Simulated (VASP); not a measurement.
# SnSe (Fm-3m) in VASP: dielectric tensor with LDA

Aim: the dielectric tensor of SnSe with LDA.

All numbers are computed with VASP 6.6.1; they aren't measurements. Logs are shortened: lines on timing, memory, paths and dates and some standing lists are left out, and cuts for length are marked.

**1. The cell of the first run**

Symmetry: Fm-3m, No. 225, cubic system. Conventional cell: a = 6.020 Å, b = 6.020 Å, c = 6.020 Å, α = 90.00°, β = 90.00°, γ = 90.00°. Within 4.0 Å of Sn (site symmetry m-3m) lie 6 Se at 3.01 Å. Se (site symmetry m-3m) has 6 Sn at 3.01 Å within 4.0 Å.

**2. Dielectric tensor, LDA**

Input file INCAR:

```
SYSTEM = SnSe
ALGO     = Normal         ! electronic algorithm
EDIFF    = 1E-8           ! SCF threshold, eV
ENCUT    = 400            ! plane-wave cutoff, eV
GGA      = CA             ! functional
GGA_COMPAT= .FALSE.      
ISIF     = 2              ! what is computed and relaxed
ISMEAR   = 0              ! smearing method
LASPH    = .TRUE.         ! aspherical terms in the spheres
LCHARG   = .FALSE.        ! write CHGCAR
LEPSILON = .TRUE.         ! dielectric tensor by DFPT
LREAL    = .FALSE.        ! projectors in reciprocal space
LWAVE    = .FALSE.        ! write WAVECAR
NELM     = 120            ! most SCF steps
PREC     = Accurate       ! precision mode
SIGMA    = 0.01           ! smearing width, eV
```

Input file KPOINTS:

```
k-points
0
G
  6 6 6
  0 0 0
```

Input file POSCAR:

```
SnSe
1.0
    0.0000000000      3.0100000000      3.0100000000
    3.0100000000      0.0000000000      3.0100000000
    3.0100000000      3.0100000000      0.0000000000
Sn Se
1 1
Direct
    0.0000000000      0.0000000000      0.0000000000
    0.5000000000      0.5000000000      0.5000000000
```

Potentials or basis: VASP PAW LDA potentials, release 64 (Sn_d, Se).

On the command line:

```sh
$ cat potpaw_LDA.64/Sn_d/POTCAR potpaw_LDA.64/Se/POTCAR > POTCAR
$ mpirun -np 1 vasp_std > vasp.out
```

OUTCAR:

```text
SYSTEM = SnSe
   EDIFF = 1E-8
   ENCUT = 400
   GGA = CA
   ISIF = 2
   ISMEAR = 0
   LASPH = .TRUE.
   LEPSILON = .TRUE.
   LREAL = .FALSE.
   NELM = 120
   PREC = Accurate

 ion  position               nearest neighbor table
   1  0.000  0.000  0.000-   2 3.01   2 3.01   2 3.01   2 3.01   2 3.01   2 3.01
   2  0.500  0.500  0.500-   1 3.01   1 3.01   1 3.01   1 3.01   1 3.01   1 3.01

  LATTYP: Found a face centered cubic cell.
 ALAT       =     6.0200000000

  Lattice vectors:

 A1 = (   0.0000000000,   3.0100000000,   3.0100000000)
 A2 = (   3.0100000000,   0.0000000000,   3.0100000000)
 A3 = (   3.0100000000,   3.0100000000,   0.0000000000)

Analysis of symmetry for initial positions (statically):
=====================================================================
 Subroutine PRICEL returns:
 Original cell was already a primitive cell.

 Routine SETGRP: Setting up the symmetry group for a
 face centered cubic supercell.

 Subroutine GETGRP returns: Found 48 space group operations
 (whereof 48 operations were pure point group operations)
 out of a pool of 48 trial point group operations.

The static configuration has the point symmetry O_h .

Analysis of symmetry for dynamics (positions and initial velocities):
=====================================================================
 Subroutine PRICEL returns:
 Original cell was already a primitive cell.

 Routine SETGRP: Setting up the symmetry group for a
 face centered cubic supercell.

 Subroutine GETGRP returns: Found 48 space group operations
 (whereof 48 operations were pure point group operations)
 out of a pool of 48 trial point group operations.

The dynamic configuration has the point symmetry O_h .

 Subroutine INISYM returns: Found 48 space group operations
 (whereof 48 operations are pure point group operations),
 and found     1 'primitive' translations

----------------------------------------------------------------------------------------

                                     Primitive cell

  volume of cell :      54.5418

  direct lattice vectors                    reciprocal lattice vectors
[... 413 lines left out ...]
     3.010000000  0.000000000  3.010000000     0.166112957 -0.166112957  0.166112957
     3.010000000  3.010000000  0.000000000     0.166112957  0.166112957 -0.166112957

 POSITION                                       TOTAL-FORCE (eV/Angst)
 -----------------------------------------------------------------------------------
      0.00000      0.00000      0.00000         0.000000     -0.000000      0.000000
      3.01000      3.01000      3.01000        -0.000000      0.000000     -0.000000
 -----------------------------------------------------------------------------------
    total drift:                               -0.000000      0.000000      0.000000

  FREE ENERGIE OF THE ION-ELECTRON SYSTEM (eV)
  ---------------------------------------------------
  free  energy   TOTEN  =        -9.4929738164 eV

  energy  without entropy=       -9.4929738164  energy(sigma->0) =       -9.49297382

 HEAD OF MICROSCOPIC STATIC DIELECTRIC TENSOR (INDEPENDENT PARTICLE, excluding Hartree and local field effects)
 ------------------------------------------------------
          24.606284     0.000000     0.000000
           0.000000    24.606284     0.000000
          -0.000000     0.000000    24.606284
 ------------------------------------------------------

 Free energy of the ion-electron system (eV)
  ---------------------------------------------------
  ---------------------------------------------------
  free energy    TOTEN  =        -3.50970776 eV

  energy without entropy =       -3.50970776

------------------------ aborting loop because EDIFF is reached ----------------------------------------

--------------------------------------- Ionic step        2  -------------------------------------------

------------------------ aborting loop because EDIFF is reached ----------------------------------------

--------------------------------------- Ionic step        3  -------------------------------------------

 Free energy of the ion-electron system (eV)
  ---------------------------------------------------
  ---------------------------------------------------
  free energy    TOTEN  =        -3.50970958 eV

  energy without entropy =       -3.50970958

------------------------ aborting loop because EDIFF is reached ----------------------------------------

 PIEZOELECTRIC TENSOR FIELD DIRECTION 3  (e Angst)
 -----------------------------------------------------------------------------
     0.00784  0.00000 -0.00000           (  0.00000  0.00000 -0.00000)
     0.00000  0.00784  0.00000           (  0.00000  0.00000  0.00000)
    -0.00000 -0.00000 -0.00654           ( -0.00000  0.00000  0.00002)

 PIEZOELECTRIC TENSOR FIELD DIRECTION 3  (C/m^2)
 -----------------------------------------------------------------------------
     0.00230  0.00000 -0.00000
     0.00000  0.00230  0.00000
    -0.00000 -0.00000 -0.00192

 MACROSCOPIC STATIC DIELECTRIC TENSOR (including local field effects in DFT)
 ------------------------------------------------------
          23.503825     0.000000    -0.000000
          -0.000000    23.503825     0.000000
          -0.000000     0.000000    23.503825
 ------------------------------------------------------

 PIEZOELECTRIC TENSOR (including local field effects)  for field in x, y, z        (e  Angst)
          XX          YY          ZZ          XY          YZ          ZX
  --------------------------------------------------------------------------------
  x     0.00000     0.00000     0.00000     0.00000     0.00000     0.00000
  y     0.00000     0.00000     0.00000     0.00000     0.00000     0.00000
  z     0.00000     0.00000     0.00000     0.00000     0.00000     0.00000

 PIEZOELECTRIC TENSOR (including local field effects)  for field in x, y, z        (C/m^2)
          XX          YY          ZZ          XY          YZ          ZX
  --------------------------------------------------------------------------------
  x     0.00000     0.00000     0.00000     0.00000     0.00000     0.00000
  y     0.00000     0.00000     0.00000     0.00000     0.00000     0.00000
  z     0.00000     0.00000     0.00000     0.00000     0.00000     0.00000

 BORN EFFECTIVE CHARGES (including local field effects) (in |e|, cummulative output)
 ---------------------------------------------------------------------------------
 ion    1
    1     5.73359     0.00000     0.00000
    2     0.00000     5.73359     0.00000
    3     0.00000     0.00000     5.73359
 ion    2
    1    -5.73359     0.00000     0.00000
    2     0.00000    -5.73359     0.00000
    3     0.00000     0.00000    -5.73359
```

stdout:

```text
POSCAR found type information on POSCAR SnSe
 POSCAR found :  2 types and       2 ions
 scaLAPACK will be used
 LDA part: xc-table for (Slater(with rela. corr.)+CA(PZ))
 , standard interpolation
 POSCAR, INCAR and KPOINTS ok, starting setup
 FFT: planning ... GRIDC
 FFT: planning ... GRID_SOFT
 FFT: planning ... GRID
 WAVECAR not read
 entering main loop
 Linear response reoptimize wavefunctions to high precision
 Linear response G [H, r] |phi>, progress :
  Direction:   1
 Linear response G [H, r] |phi>, progress :
  Direction:   2
 Linear response G [H, r] |phi>, progress :
  Direction:   3
 Linear response to external field (no local field effect), progress :
  Direction:   1
 dielectric tensor                  component  1 :    20.225     5.406    -2.619
 Linear response to external field (no local field effect), progress :
  Direction:   2
 dielectric tensor                  component  2 :     5.406    41.095    -1.448
 Linear response to external field (no local field effect), progress :
  Direction:   3
 dielectric tensor                  component  3 :    -2.619    -1.448    12.499
 Linear response to external field, progress :
  Direction:   1
 dielectric tensor                  component  1 :    23.504     1.563    -2.151
 Linear response to external field, progress :
  Direction:   2
 dielectric tensor                  component  2 :     0.584    23.504     3.707
 Linear response to external field, progress :
  Direction:   3
 dielectric tensor                  component  3 :    -4.896     4.976    23.504
 Born effective charges drift removed
```

Run time: 3.7 min. Hardware: 1 thread of Intel Xeon 8481C, shared host; peak memory 0.17 GiB.

What came out:

| Property | Result |
| --- | --- |
| Band gap on the k mesh | 0.62 eV |
| Electronic dielectric tensor (diagonal) | 23.50 |
| Born charges (mean of the diagonal) | Sn +5.73; Se -5.73 e |

Electronic dielectric tensor:
```
23.50  0.00  0.00
 0.00 23.50  0.00
 0.00  0.00 23.50
```

Born effective charge tensors (e):
atom 1, Sn
```
5.73 0.00 0.00
0.00 5.73 0.00
0.00 0.00 5.73
```
atom 2, Se
```
-5.73  0.00  0.00
 0.00 -5.73  0.00
 0.00  0.00 -5.73
```

Caveat: the gap is small at this level, which inflates the dielectric constant; semilocal functionals underestimate gaps, and a narrow one can read as zero; spin-orbit coupling is left out, which moves the levels of the heavy elements.
